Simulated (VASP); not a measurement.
# Te3W in VASP: notebook

The runs below take Te3W through single point, relaxation of cell and atoms, with PBE.

Everything below comes from runs of VASP 6.6.1. Logs are shortened: lines on timing, memory, paths and dates and some standing lists are left out, and cuts for length are marked.

## 1. The cell of the first run

The structure is tetragonal, space group I4/mmm (No. 139). The conventional cell has a = 5.059 Å, b = 5.059 Å, c = 7.170 Å, α = 90.00°, β = 90.00°, γ = 90.00°. Within 4.1 Å of Te (site symmetry 4/mmm) lie 8 Te at 3.10 Å and 6 W at 3.58 Å. Within 4.1 Å of Te (site symmetry -4m2) lie 10 Te at 3.10 to 3.58 Å and 4 W at 3.10 Å. W (site symmetry 4/mmm) has 14 Te at 3.10 to 3.58 Å within 4.1 Å.

## 2. Single point, PBE

INCAR

```
PREC = Accurate
ENCUT = 500
EDIFF = 1E-6
ISMEAR = 0
SIGMA = 0.1
LREAL = False
LASPH = True
NELM = 120
ALGO = Normal
ISIF = 2
LWAVE = False
LCHARG = True
GGA = PE
LELF = True
LVHAR = True
NBANDS = 24
GGA_COMPAT = False
```

KPOINTS

```
Automatic mesh
0
Gamma
  6 6 6
```

POSCAR

```
Te3W
1.0
   -2.5294204488      2.5294204488      3.5849890229
    2.5294204488     -2.5294204488      3.5849890229
    2.5294204488      2.5294204488     -3.5849890229
Te W
3 1
Direct
    0.5000000000      0.5000000000      0.0000000000
    0.2500000000      0.7500000000      0.5000000000
    0.7500000000      0.2500000000      0.5000000000
    0.0000000000      0.0000000000      0.0000000000
```

Potentials or basis: VASP PAW PBE potentials, release 64 (Te, W_sv).

On the command line:

```
$ cat potpaw_PBE.64/Te/POTCAR potpaw_PBE.64/W_sv/POTCAR > POTCAR
$ mpirun -np 1 vasp_std > vasp.out
```

OUTCAR:

```text
PREC = Accurate
   ENCUT = 500
   EDIFF = 1E-6
   ISMEAR = 0
   LREAL = False
   LASPH = True
   NELM = 120
   ISIF = 2
   GGA = PE

 ion  position               nearest neighbor table
   1  0.500  0.500  0.000-   2 3.10   3 3.10   2 3.10   3 3.10   2 3.10   3 3.10   2 3.10   3 3.10
                             4 3.58   4 3.58   4 3.58   4 3.58   4 3.58   4 3.58
   2  0.250  0.750  0.500-   4 3.10   1 3.10   1 3.10   4 3.10   1 3.10   4 3.10   4 3.10   1 3.10
                             3 3.58   3 3.58   3 3.58   3 3.58   3 3.58   3 3.58
   3  0.750  0.250  0.500-   1 3.10   4 3.10   1 3.10   4 3.10   1 3.10   4 3.10   1 3.10   4 3.10
                             2 3.58   2 3.58   2 3.58   2 3.58   2 3.58   2 3.58
   4  0.000  0.000  0.000-   3 3.10   2 3.10   2 3.10   3 3.10   2 3.10   3 3.10   3 3.10   2 3.10
                             1 3.58   1 3.58   1 3.58   1 3.58   1 3.58   1 3.58

  LATTYP: Found a body centered tetragonal cell.
 ALAT       =     5.0588408976
 C/A-ratio  =     1.4173163756

  Lattice vectors:

 A1 = (  -2.5294204488,   2.5294204488,   3.5849890229)
 A2 = (   2.5294204488,  -2.5294204488,   3.5849890229)
 A3 = (   2.5294204488,   2.5294204488,  -3.5849890229)

Analysis of symmetry for initial positions (statically):
=====================================================================
 Subroutine PRICEL returns:
 Original cell was already a primitive cell.

 Routine SETGRP: Setting up the symmetry group for a
 body centered tetragonal supercell.

 Subroutine GETGRP returns: Found 16 space group operations
 (whereof 16 operations were pure point group operations)
 out of a pool of 16 trial point group operations.

The static configuration has the point symmetry D_4h.

Analysis of symmetry for dynamics (positions and initial velocities):
=====================================================================
 Subroutine PRICEL returns:
 Original cell was already a primitive cell.

 Routine SETGRP: Setting up the symmetry group for a
 body centered tetragonal supercell.

 Subroutine GETGRP returns: Found 16 space group operations
 (whereof 16 operations were pure point group operations)
 out of a pool of 16 trial point group operations.

The dynamic configuration has the point symmetry D_4h.

 Subroutine INISYM returns: Found 16 space group operations
 (whereof 16 operations are pure point group operations),
 and found     1 'primitive' translations

----------------------------------------------------------------------------------------

                                     Primitive cell

  volume of cell :      91.7466

  direct lattice vectors                    reciprocal lattice vectors
    -2.529420449  2.529420449  3.584989023     0.000000000  0.197673740  0.139470441
     2.529420449 -2.529420449  3.584989023     0.197673740  0.000000000  0.139470441
     2.529420449  2.529420449 -3.584989023     0.197673740  0.197673740  0.000000000

  length of vectors
     5.064393538  5.064393538  5.064393538     0.241923358  0.241923358  0.279552884

  position of ions in fractional coordinates (direct lattice)
     0.500000000  0.500000000  0.000000000
     0.250000000  0.750000000  0.500000000
     0.750000000  0.250000000  0.500000000
     0.000000000  0.000000000  0.000000000

  ion indices of the primitive-cell ions
   primitive index   ion index
                 1           1
                 2           2
                 3           3
                 4           4

----------------------------------------------------------------------------------------

 KPOINTS: Automatic mesh

Automatic generation of k-mesh.
 Grid dimensions read from file:
 generate k-points for:    6    6    6

 Generating k-lattice:

  Cartesian coordinates                     Fractional coordinates (reciprocal lattice)
     0.000000000  0.032945623  0.023245073     0.166666667  0.000000000 -0.000000000
     0.032945623  0.000000000  0.023245073     0.000000000  0.166666667 -0.000000000
     0.032945623  0.032945623  0.000000000     0.000000000  0.000000000  0.166666667

  Length of vectors
     0.040320560  0.040320560  0.046592147

  Shift w.r.t. Gamma in fractional coordinates (k-lattice)
     0.000000000  0.000000000  0.000000000

 Subroutine IBZKPT returns following result:
 ===========================================

 Found     30 irreducible k-points:

 Following reciprocal coordinates:
            Coordinates               Weight
  0.000000  0.000000  0.000000      1.000000
  0.166667 -0.000000  0.000000      8.000000
  0.333333  0.000000 -0.000000      8.000000
  0.500000 -0.000000  0.000000      4.000000
  0.166667  0.166667  0.000000      8.000000
  0.333333  0.166667 -0.000000     16.000000
[... 16 lines left out ...]
 -0.333333 -0.333333  0.166667      8.000000
 -0.166667 -0.333333  0.166667      8.000000
 [... further k-points ...]
   k-points           NKPTS =     30   k-points in BZ     NKDIM =     30   number of bands    NBANDS=     24
   number of dos      NEDOS =    301   number of ions     NIONS =      4
   total plane-waves  NPLWV =  64000
   dimension x,y,z NGX =    40 NGY =   40 NGZ =   40
   dimension x,y,z NGXF=    80 NGYF=   80 NGZF=   80
   ions per type =               3   1
   NGX,Y,Z   is equivalent  to a cutoff of  13.13, 13.13, 13.13 a.u.
   NGXF,Y,Z  is equivalent  to a cutoff of  26.26, 26.26, 26.26 a.u.
 SYSTEM =  unknown system
   PREC   = accura    normal or accurate (medium, high low for compatibility)
   ISTART =      0    job   : 0-new  1-cont  2-samecut
   ICHARG =      2    charge: 1-file 2-atom 10-const
   ISPIN  =      1    spin polarized calculation?
   LNONCOLLINEAR =      F non collinear calculations
   LSORBIT =      F    spin-orbit coupling
   LASPH  =      T    aspherical Exc in radial PAW
   ENCUT  =  500.0 eV  36.75 Ry    6.06 a.u.   9.23  9.23  9.23*2*pi/ulx,y,z
   NELM   =    120;   NELMIN=  2; NELMDL= -5     # of ELM steps
   EDIFF  = 0.1E-05   stopping-criterion for ELM
   LREAL  =      F    real-space projection
   EDIFFG = 0.1E-04   stopping-criterion for IOM
   NSW    =      0    number of steps for IOM
   IBRION =     -1    ionic relax: 0-MD 1-quasi-New 2-CG
   NFREE  =      0    steps in history (QN), initial steepest desc. (CG)
   ISIF   =      2    stress and relaxation
   ISYM   =      2    0-nonsym 1-usesym 2-fastsym
   POTIM  = 0.5000    time-step for ionic-motion
   TEBEG  =    0.0;   TEEND  =   0.0 temperature during run
   PSTRESS=    0.0 pullay stress
   NELECT =      32.0000    total number of electrons
   NUPDOWN=      -1.0000    fix difference up-down
   EMIN   =  10.00;   EMAX   =-10.00  energy-range for DOS
   EFERMI =   0.00;   METHOD = LEGACY
   ISMEAR =     0;   SIGMA  =   0.10  broadening in eV -4-tet -1-fermi 0-gaus
   EFERMI_NEDOS =   21; number of points for ismear=-14 and -15
   IALGO  =     38    algorithm
   IMIX   =      4    mixing-type and parameters
     AMIX     =   0.40;   BMIX     =  1.00
     AMIX_MAG =   1.60;   BMIX_MAG =  1.00
  volume/ion in A,a.u.               =      22.94       154.78
  Fermi-wavevector in a.u.,A,eV,Ry     =   1.152378  2.177678 18.068190  1.327974
  Thomas-Fermi vector in A             =   2.289029
   LORBIT       =      0    0 simple, 1 ext, 2 COOP (PROOUT), +10 PAW based schemes
   GGA     = PE    functional components
   LHFCALC =     F    Hartree Fock is set to
   AEXX    =    0.0000 exact exchange contribution
   IVDW    =     0    specifies the selected vdW correction
   LEPSILON=     F    determine dielectric tensor
   LRPA    =     F    only Hartree local field effects (RPA)
 non-spin polarized calculation
 Gauss-broadening in eV      SIGMA  =   0.10
  energy-cutoff  :      500.00
  volume of cell :       91.75
 maximum number of plane-waves:      2357
 NGX is ok and might be reduce to    40

 number of electron      31.9999999 magnetization

 Free energy of the ion-electron system (eV)
  ---------------------------------------------------
  ext. energy  EPLUGINS =         0.00000000
  ---------------------------------------------------
  free energy    TOTEN  =       -18.86650311 eV

  energy without entropy =      -18.85619273  energy(sigma->0) =      -18.86134792

 E-fermi :  10.1808     XC(G=0): -11.2147

 val. band max:       10.0504019764   @ k =   0.5000   0.3333  -0.0000
 cond. band min:      10.2147489851   @ k =   0.5000  -0.0000   0.0000
 fundamental gap:      0.1643470087
 Fermi energy:        10.1807614594

 k-point     1 :       0.0000    0.0000    0.0000
  band No.  band energies     occupation
      1     -64.4302      2.00000
      2     -28.5610      2.00000
      3     -28.5603      2.00000
      4     -28.5603      2.00000
      5      -4.8554      2.00000
      6      -0.1253      2.00000
[... 16 lines left out ...]
     23      16.0086      0.00000
     24      16.0195      0.00000

 k-point     2 :       0.1667   -0.0000    0.0000
  band No.  band energies     occupation
      1     -64.4303      2.00000
      2     -28.5613      2.00000
      3     -28.5606      2.00000
      4     -28.5604      2.00000
      5      -4.6311      2.00000
      6      -0.4720      2.00000
[... 16 lines left out ...]
     23      16.1510      0.00000
     24      16.1687      0.00000

 k-point     3 :       0.3333    0.0000   -0.0000
  band No.  band energies     occupation
      1     -64.4302      2.00000
      2     -28.5621      2.00000
      3     -28.5609      2.00000
      4     -28.5605      2.00000
      5      -3.9969      2.00000
      6      -1.4616      2.00000
[... 16 lines left out ...]
     23      15.5539      0.00000
     24      15.5575      0.00000
[... 514 lines left out ...]
 k-point    23 :      -0.3333   -0.3333    0.1667
  band No.  band energies     occupation
      1     -64.4303      2.00000
      2     -28.5624      2.00000
      3     -28.5611      2.00000
      4     -28.5608      2.00000
      5      -3.4550      2.00000
      6      -1.4362      2.00000
[... 16 lines left out ...]
     23      15.6557      0.00000
     24      16.2218      0.00000

 k-point    24 :      -0.1667   -0.3333    0.1667
  band No.  band energies     occupation
      1     -64.4302      2.00000
      2     -28.5621      2.00000
      3     -28.5608      2.00000
      4     -28.5607      2.00000
      5      -4.0557      2.00000
      6      -1.0844      2.00000
[... 16 lines left out ...]
     23      15.5093      0.00000
     24      15.6328      0.00000

 [... further k-points ...]

------------------------ aborting loop because EDIFF is reached ----------------------------------------

  FORCE on cell =-STRESS in cart. coord.  units (eV):
  Direction    XX          YY          ZZ          XY          YZ          ZX
  --------------------------------------------------------------------------------------
  -------------------------------------------------------------------------------------
  Total       -0.0318792     -0.0318792     -0.0758309      0.0000000     -0.0000000      0.0000000
  in kB       -0.5567086     -0.5567086     -1.3242411      0.0000000     -0.0000000      0.0000000
  external PRESSURE =      -0.8125527 kB  Pullay stress =       0.0000000 kB

 VOLUME and BASIS-vectors are now :
 -----------------------------------------------------------------------------
  energy-cutoff  :      500.00
  volume of cell :       91.75
      direct lattice vectors                 reciprocal lattice vectors
    -2.529420449  2.529420449  3.584989023     0.000000000  0.197673740  0.139470441
     2.529420449 -2.529420449  3.584989023     0.197673740  0.000000000  0.139470441
     2.529420449  2.529420449 -3.584989023     0.197673740  0.197673740  0.000000000

 POSITION                                       TOTAL-FORCE (eV/Angst)
 -----------------------------------------------------------------------------------
      0.00000      0.00000      3.58499        -0.000000      0.000000      0.000000
      2.52942      0.00000      1.79249         0.000000     -0.000000     -0.000000
      0.00000      2.52942      1.79249        -0.000000      0.000000      0.000000
      0.00000      0.00000      0.00000        -0.000000      0.000000      0.000000
 -----------------------------------------------------------------------------------
    total drift:                               -0.000000     -0.000000      0.000000

  FREE ENERGIE OF THE ION-ELECTRON SYSTEM (eV)
  ---------------------------------------------------
  free  energy   TOTEN  =       -18.8665031076 eV

  energy  without entropy=      -18.8561927344  energy(sigma->0) =      -18.86134792
```

Wall time 31 s (1 thread of Intel Xeon 6975P-C (Granite Rapids), shared host); peak memory 0.26 GiB.

What came out:

* Free energy: -18.8665 eV
* Pressure: -0.1 GPa
* Band gap on the k mesh: zero (bands 16 and 17 overlap by 1.49 eV)

Levels at points of the mesh, in eV from the Fermi level:
| k point | band 12 | band 13 | band 14 | band 15 | band 16 | band 17 | band 18 | band 19 | band 20 | band 21 |
| --- | --- | --- | --- | --- | --- | --- | --- | --- | --- | --- |
| (0.00, 0.00, 0.00) | -4.15 | -4.15 | -1.38 | -1.37 | -0.64 | -0.62 | -0.62 | 1.51 | 1.94 | 1.94 |
| (0.50, 0.00, 0.00) | -3.58 | -1.83 | -1.82 | -1.24 | 0.03 | 0.72 | 0.73 | 0.83 | 3.45 | 3.46 |
| (0.50, 0.50, 0.00) | -2.19 | -1.09 | -0.79 | -0.61 | 0.33 | 0.41 | 1.01 | 1.04 | 1.56 | 1.57 |
| (0.50, 0.50, 0.50) | -2.20 | -1.08 | -0.80 | -0.62 | 0.30 | 0.40 | 1.01 | 1.01 | 1.56 | 1.56 |

Caveat: spin-orbit coupling is left out, which moves the levels of the heavy elements.

(Continued in part 2 of 2.)

The gap in the log of VASP goes by the Fermi energy; the results here count the filled bands.